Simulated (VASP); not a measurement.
Crystal: ScPt.

```
CELL_PARAMETERS angstrom
3.25088 0.03543 0.01918
0.03543 3.23792 -0.00269
0.01918 -0.00269 3.26373
ATOMIC_POSITIONS crystal
Sc 0.51237 0.49115 0.57814
Pt 0.02501 0.94914 0.99868
```

Base run:

```yaml
Program: VASP 6.6.1
Functional: PBEsol
Potentials_or_basis: VASP PAW PBE potentials, release 64 (Sc_sv, Pt)
Cutoff: 520 eV
k_mesh: 6 × 6 × 6
Occupations: gaussian, width 0.1 eV
Spin: no spin polarisation
```

Its results: pressure 5.2 GPa; largest force 1.451 eV/Å.

Task: After a change of settings the same cell gave: pressure -25.0 GPa; largest force 0.994 eV/Å. Which change was it?
A. k mesh from 6 × 6 × 6 to 1 × 1 × 1
B. k mesh from 6 × 6 × 6 to 2 × 2 × 2; further incar settings from ALGO = Normal; EDIFF = 1e-06; NBANDS = 18 to ALGO = Normal; EDIFF = 1e-07; NBANDS = 18
C. k mesh from 6 × 6 × 6 to 4 × 4 × 4; further incar settings from ALGO = Normal; EDIFF = 1e-06; NBANDS = 18 to ALGO = Fast; EDIFF = 1e-06; NBANDS = 18
D. k mesh from 6 × 6 × 6 to 10 × 10 × 10; further incar settings from ALGO = Normal; EDIFF = 1e-06; NBANDS = 18 to ALGO = Fast; EDIFF = 1e-07; NBANDS = 18

Result: A.

Caveats: some runs use coarse meshes; the PAW data sets were made with another functional, which shifts forces and pressure a little.

Run times: 5 timed runs behind this (PBEsol single point; inputs of 2 atoms) took 4.1 s to 2.7 min of wall time each (median 14 s), on one MPI rank of Intel Xeon Platinum 8259CL (Skylake/Cascade Lake). Launch command of the longest: `mpirun -np 1 vasp_std > vasp.out`. The hosts were shared with other jobs.
